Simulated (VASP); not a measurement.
# NaH (Fm-3m) in VASP: a series of runs

The runs below take NaH through single point, with PBE.

All numbers are computed with VASP 6.6.1; they aren't measurements. Logs are shortened: lines on timing, memory, paths and dates and some standing lists are left out, and cuts for length are marked.

## 1. The cell of the first run

It takes space group Fm-3m (No. 225, cubic). The conventional cell has a = 5.051 Å, b = 5.051 Å, c = 5.051 Å, α = 90.00°, β = 90.00°, γ = 90.00°. Within 3.3 Å of Na (site symmetry m-3m) lie 6 H at 2.53 Å. Within 3.3 Å of H (site symmetry m-3m) lie 6 Na at 2.53 Å.

## 2. Single point, PBE (Rb replaced by Na, lengths x 0.871, strained)

The input, INCAR:

```
ALGO     = Normal         # electronic algorithm
EDIFF    = 1E-6           # SCF threshold, eV
ENCUT    = 500            # plane-wave cutoff, eV
GGA      = PE             # functional
GGA_COMPAT= F            
ISIF     = 2              # what is computed and relaxed
ISMEAR   = 0              # smearing method
LASPH    = T              # aspherical terms in the spheres
LCHARG   = F              # write CHGCAR
LREAL    = F              # projectors in reciprocal space
LWAVE    = F              # write WAVECAR
NBANDS   = 11             # bands
NELM     = 120            # most SCF steps
PREC     = Accurate       # precision mode
SIGMA    = 0.1            # smearing width, eV
```

The input, KPOINTS:

```
k-points
0
Gamma
  6 6 6
```

The input, POSCAR:

```
NaH
1.0
    0.0000000000      2.5256255864      2.5256255864
    2.5256255864      0.0000000000      2.5256255864
    2.5256255864      2.5256255864      0.0000000000
Na H
1 1
Direct
    0.0000000000      0.0000000000      0.0000000000
    0.5000000000      0.5000000000      0.5000000000
```

Potentials or basis: VASP PAW PBE potentials, release 64 (Na_pv, H).

The run is started by

```sh
> cat potpaw_PBE.64/Na_pv/POTCAR potpaw_PBE.64/H/POTCAR > POTCAR
> mpirun -np 1 vasp_std > vasp.out
```

OUTCAR:

```text
EDIFF = 1E-6
   ENCUT = 500
   GGA = PE
   ISIF = 2
   ISMEAR = 0
   LASPH = T
   LREAL = F
   NELM = 120
   PREC = Accurate

 ion  position               nearest neighbor table
   1  0.000  0.000  0.000-
   2  0.500  0.500  0.500-

  LATTYP: Found a face centered cubic cell.
 ALAT       =     5.0512511728

  Lattice vectors:

 A1 = (   0.0000000000,   2.5256255864,   2.5256255864)
 A2 = (   2.5256255864,   0.0000000000,   2.5256255864)
 A3 = (   2.5256255864,   2.5256255864,   0.0000000000)

Analysis of symmetry for initial positions (statically):
=====================================================================
 Subroutine PRICEL returns:
 Original cell was already a primitive cell.

 Routine SETGRP: Setting up the symmetry group for a
 face centered cubic supercell.

 Subroutine GETGRP returns: Found 48 space group operations
 (whereof 48 operations were pure point group operations)
 out of a pool of 48 trial point group operations.

The static configuration has the point symmetry O_h .

Analysis of symmetry for dynamics (positions and initial velocities):
=====================================================================
 Subroutine PRICEL returns:
 Original cell was already a primitive cell.

 Routine SETGRP: Setting up the symmetry group for a
 face centered cubic supercell.

 Subroutine GETGRP returns: Found 48 space group operations
 (whereof 48 operations were pure point group operations)
 out of a pool of 48 trial point group operations.

The dynamic configuration has the point symmetry O_h .

 Subroutine INISYM returns: Found 48 space group operations
 (whereof 48 operations are pure point group operations),
 and found     1 'primitive' translations

----------------------------------------------------------------------------------------

                                     Primitive cell

  volume of cell :      32.2208

  direct lattice vectors                    reciprocal lattice vectors
     0.000000000  2.525625586  2.525625586    -0.197970753  0.197970753  0.197970753
     2.525625586  0.000000000  2.525625586     0.197970753 -0.197970753  0.197970753
     2.525625586  2.525625586  0.000000000     0.197970753  0.197970753 -0.197970753

  length of vectors
     3.571773958  3.571773958  3.571773958     0.342895403  0.342895403  0.342895403

  position of ions in fractional coordinates (direct lattice)
     0.000000000  0.000000000  0.000000000
     0.500000000  0.500000000  0.500000000

  ion indices of the primitive-cell ions
   primitive index   ion index
                 1           1
                 2           2

----------------------------------------------------------------------------------------

 KPOINTS: k-points

Automatic generation of k-mesh.
 Grid dimensions read from file:
 generate k-points for:    6    6    6

 Generating k-lattice:

  Cartesian coordinates                     Fractional coordinates (reciprocal lattice)
    -0.032995126  0.032995126  0.032995126     0.166666667  0.000000000  0.000000000
     0.032995126 -0.032995126  0.032995126     0.000000000  0.166666667  0.000000000
     0.032995126  0.032995126 -0.032995126     0.000000000  0.000000000  0.166666667

  Length of vectors
     0.057149234  0.057149234  0.057149234

  Shift w.r.t. Gamma in fractional coordinates (k-lattice)
     0.000000000  0.000000000  0.000000000

 Subroutine IBZKPT returns following result:
 ===========================================

 Found     16 irreducible k-points:

 Following reciprocal coordinates:
            Coordinates               Weight
  0.000000  0.000000  0.000000      1.000000
  0.166667  0.000000  0.000000      8.000000
  0.333333  0.000000  0.000000      8.000000
  0.500000  0.000000  0.000000      4.000000
  0.166667  0.166667  0.000000      6.000000
  0.333333  0.166667  0.000000     24.000000
[... 8 lines left out ...]
 -0.333333  0.333333  0.166667     24.000000
 -0.333333  0.500000  0.166667     12.000000
   k-points           NKPTS =     16   k-points in BZ     NKDIM =     16   number of bands    NBANDS=     11
   number of dos      NEDOS =    301   number of ions     NIONS =      2
   total plane-waves  NPLWV =  21952
   dimension x,y,z NGX =    28 NGY =   28 NGZ =   28
   dimension x,y,z NGXF=    56 NGYF=   56 NGZF=   56
   ions per type =               1   1
   NGX,Y,Z   is equivalent  to a cutoff of  13.03, 13.03, 13.03 a.u.
   NGXF,Y,Z  is equivalent  to a cutoff of  26.06, 26.06, 26.06 a.u.
 SYSTEM =  unknown system
   PREC   = accura    normal or accurate (medium, high low for compatibility)
   ISTART =      0    job   : 0-new  1-cont  2-samecut
   ICHARG =      2    charge: 1-file 2-atom 10-const
   ISPIN  =      1    spin polarized calculation?
   LNONCOLLINEAR =      F non collinear calculations
   LSORBIT =      F    spin-orbit coupling
   LASPH  =      T    aspherical Exc in radial PAW
   ENCUT  =  500.0 eV  36.75 Ry    6.06 a.u.   6.51  6.51  6.51*2*pi/ulx,y,z
   NELM   =    120;   NELMIN=  2; NELMDL= -5     # of ELM steps
   EDIFF  = 0.1E-05   stopping-criterion for ELM
   LREAL  =      F    real-space projection
   EDIFFG = 0.1E-04   stopping-criterion for IOM
   NSW    =      0    number of steps for IOM
   IBRION =     -1    ionic relax: 0-MD 1-quasi-New 2-CG
   NFREE  =      0    steps in history (QN), initial steepest desc. (CG)
   ISIF   =      2    stress and relaxation
   ISYM   =      2    0-nonsym 1-usesym 2-fastsym
   POTIM  = 0.5000    time-step for ionic-motion
   TEBEG  =    0.0;   TEEND  =   0.0 temperature during run
   PSTRESS=    0.0 pullay stress
   NELECT =       8.0000    total number of electrons
   NUPDOWN=      -1.0000    fix difference up-down
   EMIN   =  10.00;   EMAX   =-10.00  energy-range for DOS
   EFERMI =   0.00;   METHOD = LEGACY
   ISMEAR =     0;   SIGMA  =   0.10  broadening in eV -4-tet -1-fermi 0-gaus
   EFERMI_NEDOS =   21; number of points for ismear=-14 and -15
   IALGO  =     38    algorithm
   IMIX   =      4    mixing-type and parameters
     AMIX     =   0.40;   BMIX     =  1.00
     AMIX_MAG =   1.60;   BMIX_MAG =  1.00
  volume/ion in A,a.u.               =      16.11       108.72
  Fermi-wavevector in a.u.,A,eV,Ry     =   1.028946  1.944426 14.404891  1.058730
  Thomas-Fermi vector in A             =   2.162968
   LORBIT       =      0    0 simple, 1 ext, 2 COOP (PROOUT), +10 PAW based schemes
   GGA     = PE    functional components
   LHFCALC =     F    Hartree Fock is set to
   AEXX    =    0.0000 exact exchange contribution
   IVDW    =     0    specifies the selected vdW correction
   LEPSILON=     F    determine dielectric tensor
   LRPA    =     F    only Hartree local field effects (RPA)
 non-spin polarized calculation
 Gauss-broadening in eV      SIGMA  =   0.10
  energy-cutoff  :      500.00
  volume of cell :       32.22
 maximum number of plane-waves:       869
 NGX is ok and might be reduce to    28
   NGX = 13   NGY = 13   NGZ = 13

 number of electron       7.9999992 magnetization

 Free energy of the ion-electron system (eV)
  ---------------------------------------------------
  ext. energy  EPLUGINS =         0.00000000
  ---------------------------------------------------
  free energy    TOTEN  =        -5.05455003 eV

  energy without entropy =       -5.05455003  energy(sigma->0) =       -5.05455003

 E-fermi :  -0.9903     XC(G=0):  -7.3373

 val. band max:       -1.5402626669   @ k =  -0.3333   0.5000   0.1667
 cond. band min:       2.0431247831   @ k =   0.5000   0.0000   0.0000
 fundamental gap:      3.5833874500
 Fermi energy:        -0.9902557148

 k-point     1 :       0.0000    0.0000    0.0000
  band No.  band energies     occupation
      1     -23.8521      2.00000
      2     -23.8521      2.00000
      3     -23.8521      2.00000
      4      -4.7584      2.00000
      5       7.8046      0.00000
      6      13.1394      0.00000
      7      13.1394      0.00000
      8      13.1394      0.00000
      9      13.6952      0.00000
     10      13.6952      0.00000
     11      13.6952      0.00000

 k-point     2 :       0.1667    0.0000    0.0000
  band No.  band energies     occupation
      1     -23.8668      2.00000
      2     -23.8539      2.00000
      3     -23.8539      2.00000
      4      -4.3344      2.00000
      5       6.5256      0.00000
      6       9.9806      0.00000
      7      12.0219      0.00000
      8      12.0219      0.00000
      9      15.0382      0.00000
     10      15.0382      0.00000
     11      15.1684      0.00000

 k-point     3 :       0.3333    0.0000    0.0000
  band No.  band energies     occupation
      1     -23.8960      2.00000
      2     -23.8576      2.00000
      3     -23.8576      2.00000
      4      -3.2028      2.00000
      5       3.6738      0.00000
      6       8.7027      0.00000
      7      11.2957      0.00000
      8      11.2957      0.00000
      9      14.0641      0.00000
     10      14.0641      0.00000
     11      15.9957      0.00000

 k-point     4 :       0.5000    0.0000    0.0000
  band No.  band energies     occupation
      1     -23.9105      2.00000
      2     -23.8594      2.00000
      3     -23.8594      2.00000
      4      -2.2878      2.00000
      5       2.0431      0.00000
      6       8.4043      0.00000
      7      11.0828      0.00000
      8      11.0828      0.00000
      9      13.5036      0.00000
     10      13.5036      0.00000
     11      15.7936      0.00000
[... 127 lines left out ...]
 k-point    14 :       0.5000    0.3333    0.1667
  band No.  band energies     occupation
      1     -23.8947      2.00000
      2     -23.8746      2.00000
      3     -23.8644      2.00000
      4      -2.3872      2.00000
      5       3.8560      0.00000
      6       5.8161      0.00000
      7       8.3270      0.00000
      8      12.5658      0.00000
      9      13.0645      0.00000
     10      15.0236      0.00000
     11      18.5182      0.00000

 k-point    15 :      -0.3333    0.3333    0.1667
  band No.  band energies     occupation
      1     -23.8963      2.00000
      2     -23.8813      2.00000
      3     -23.8677      2.00000
      4      -1.7386      2.00000
      5       3.2905      0.00000
      6       4.9698      0.00000
      7       7.5352      0.00000
      8      12.6430      0.00000
      9      13.9689      0.00000
     10      16.1770      0.00000
     11      17.8335      0.00000

 k-point    16 :      -0.3333    0.5000    0.1667
  band No.  band energies     occupation
      1     -23.8966      2.00000
      2     -23.8805      2.00000
      3     -23.8732      2.00000
      4      -1.5403      2.00000
      5       3.4703      0.00000
      6       5.2269      0.00000
      7       6.4246      0.00000
      8      12.1813      0.00000
      9      12.4735      0.00000
     10      17.5451      0.00000
     11      17.9875      0.00000

------------------------ aborting loop because EDIFF is reached ----------------------------------------

  FORCE on cell =-STRESS in cart. coord.  units (eV):
  Direction    XX          YY          ZZ          XY          YZ          ZX
  --------------------------------------------------------------------------------------
  -------------------------------------------------------------------------------------
  Total       -0.5005226     -0.5005226     -0.5005226     -0.0000000      0.0000000     -0.0000000
  in kB      -24.8884214    -24.8884214    -24.8884214     -0.0000000      0.0000000     -0.0000000
  external PRESSURE =     -24.8884214 kB  Pullay stress =       0.0000000 kB

 VOLUME and BASIS-vectors are now :
 -----------------------------------------------------------------------------
  energy-cutoff  :      500.00
  volume of cell :       32.22
      direct lattice vectors                 reciprocal lattice vectors
     0.000000000  2.525625586  2.525625586    -0.197970753  0.197970753  0.197970753
     2.525625586  0.000000000  2.525625586     0.197970753 -0.197970753  0.197970753
     2.525625586  2.525625586  0.000000000     0.197970753  0.197970753 -0.197970753

 POSITION                                       TOTAL-FORCE (eV/Angst)
 -----------------------------------------------------------------------------------
      0.00000      0.00000      0.00000         0.000000      0.000000      0.000000
      2.52563      2.52563      2.52563        -0.000000     -0.000000     -0.000000
 -----------------------------------------------------------------------------------
    total drift:                               -0.000000     -0.000000     -0.000000

  FREE ENERGIE OF THE ION-ELECTRON SYSTEM (eV)
  ---------------------------------------------------
  free  energy   TOTEN  =        -5.0545500261 eV

  energy  without entropy=       -5.0545500261  energy(sigma->0) =       -5.05455003
```

Wall time 3 s (1 thread of Intel Xeon 6975P-C (Granite Rapids), shared host); peak memory 0.14 GiB.

What came out:

* Free energy: -5.0546 eV
* Pressure: -2.5 GPa
* Band gap on the k mesh: 3.58 eV, indirect (least direct gap 4.33 eV)

Caveat: the cell differs from its parent crystal (Rb replaced by Na, lengths x 0.871, strained). A k mesh can miss the band edges.

## 3. Single point, PBE (Rb replaced by Na, lengths x 0.871, strained)

The input, INCAR:

```
SYSTEM = NaH
ALGO     = Normal         ! electronic algorithm
EDIFF    = 1E-6           ! SCF threshold, eV
ENCUT    = 500            ! plane-wave cutoff, eV
GGA      = PE             ! functional
GGA_COMPAT= .FALSE.      
ISIF     = 2              ! what is computed and relaxed
ISMEAR   = 0              ! smearing method
LASPH    = .TRUE.         ! aspherical terms in the spheres
LCHARG   = .FALSE.        ! write CHGCAR
LREAL    = .FALSE.        ! projectors in reciprocal space
LWAVE    = .FALSE.        ! write WAVECAR
NBANDS   = 11             ! bands
NELM     = 120            ! most SCF steps
PREC     = Accurate       ! precision mode
SIGMA    = 0.02           ! smearing width, eV
```

The input, KPOINTS:

```
k-points
0
G
  8 8 8
  0 0 0
```

POSCAR is that of step 2.

Potentials or basis: VASP PAW PBE potentials, release 64 (Na_pv, H).

The run is started by

```sh
> cat potpaw_PBE.64/Na_pv/POTCAR potpaw_PBE.64/H/POTCAR > POTCAR
> mpirun -np 1 vasp_std > vasp.out
```

OUTCAR:

```text
SYSTEM = NaH
   EDIFF = 1E-6
   ENCUT = 500
   GGA = PE
   ISIF = 2
   ISMEAR = 0
   LASPH = .TRUE.
   LREAL = .FALSE.
   NELM = 120
   PREC = Accurate

 ion  position               nearest neighbor table
   1  0.000  0.000  0.000-
   2  0.500  0.500  0.500-

  LATTYP: Found a face centered cubic cell.
 ALAT       =     5.0512511728

  Lattice vectors:

 A1 = (   0.0000000000,   2.5256255864,   2.5256255864)
 A2 = (   2.5256255864,   0.0000000000,   2.5256255864)
 A3 = (   2.5256255864,   2.5256255864,   0.0000000000)

Analysis of symmetry for initial positions (statically):
=====================================================================
 Subroutine PRICEL returns:
 Original cell was already a primitive cell.

 Routine SETGRP: Setting up the symmetry group for a
 face centered cubic supercell.

 Subroutine GETGRP returns: Found 48 space group operations
 (whereof 48 operations were pure point group operations)
 out of a pool of 48 trial point group operations.

The static configuration has the point symmetry O_h .

Analysis of symmetry for dynamics (positions and initial velocities):
[... 162 lines left out ...]
 val. band max:       -1.5013690286   @ k =  -0.2500   0.5000   0.2500
 cond. band min:       2.0431269703   @ k =   0.5000   0.0000   0.0000
 fundamental gap:      3.5444959990
 Fermi energy:        -1.2970108024

 k-point     1 :       0.0000    0.0000    0.0000
  band No.  band energies     occupation
      1     -23.8521      2.00000
      2     -23.8521      2.00000
      3     -23.8521      2.00000
      4      -4.7584      2.00000
      5       7.8046      0.00000
      6      13.1394      0.00000
      7      13.1394      0.00000
      8      13.1394      0.00000
      9      13.6952      0.00000
     10      13.6952      0.00000
     11      13.6952      0.00000
[... 309 lines left out ...]
 k-point    24 :      -0.3750    0.2500    0.1250
  band No.  band energies     occupation
      1     -23.9018      2.00000
      2     -23.8740      2.00000
      3     -23.8642      2.00000
      4      -1.9432      2.00000
      5       2.7661      0.00000
      6       5.8205      0.00000
      7       8.6723      0.00000
      8      12.1882      0.00000
      9      13.4602      0.00000
     10      16.4068      0.00000
     11      18.3494      0.00000

 [... further k-points ...]
[... 5 lines left out ...]
  --------------------------------------------------------------------------------------
  -------------------------------------------------------------------------------------
  Total       -0.5005211     -0.5005211     -0.5005211     -0.0000000     -0.0000000      0.0000000
  in kB      -24.8883493    -24.8883493    -24.8883493     -0.0000000     -0.0000000      0.0000000
  external PRESSURE =     -24.8883493 kB  Pullay stress =       0.0000000 kB

 VOLUME and BASIS-vectors are now :
 -----------------------------------------------------------------------------
  energy-cutoff  :      500.00
  volume of cell :       32.22
      direct lattice vectors                 reciprocal lattice vectors
     0.000000000  2.525625586  2.525625586    -0.197970753  0.197970753  0.197970753
     2.525625586  0.000000000  2.525625586     0.197970753 -0.197970753  0.197970753
     2.525625586  2.525625586  0.000000000     0.197970753  0.197970753 -0.197970753

 POSITION                                       TOTAL-FORCE (eV/Angst)
 -----------------------------------------------------------------------------------
      0.00000      0.00000      0.00000         0.000000     -0.000000     -0.000000
      2.52563      2.52563      2.52563         0.000000      0.000000      0.000000
 -----------------------------------------------------------------------------------
    total drift:                               -0.000000     -0.000000     -0.000000

  FREE ENERGIE OF THE ION-ELECTRON SYSTEM (eV)
  ---------------------------------------------------
  free  energy   TOTEN  =        -5.0545163647 eV

  energy  without entropy=       -5.0545163647  energy(sigma->0) =       -5.05451636
```

It took 4.5 s on 1 thread of Intel Xeon 6975P-C (Granite Rapids), shared host; peak memory 0.15 GiB.

What came out:

* Free energy: -5.0545 eV
* Pressure: -2.5 GPa
* Band gap on the k mesh: 3.54 eV, indirect (least direct gap 4.33 eV)

Caveat: the cell differs from its parent crystal (Rb replaced by Na, lengths x 0.871, strained).
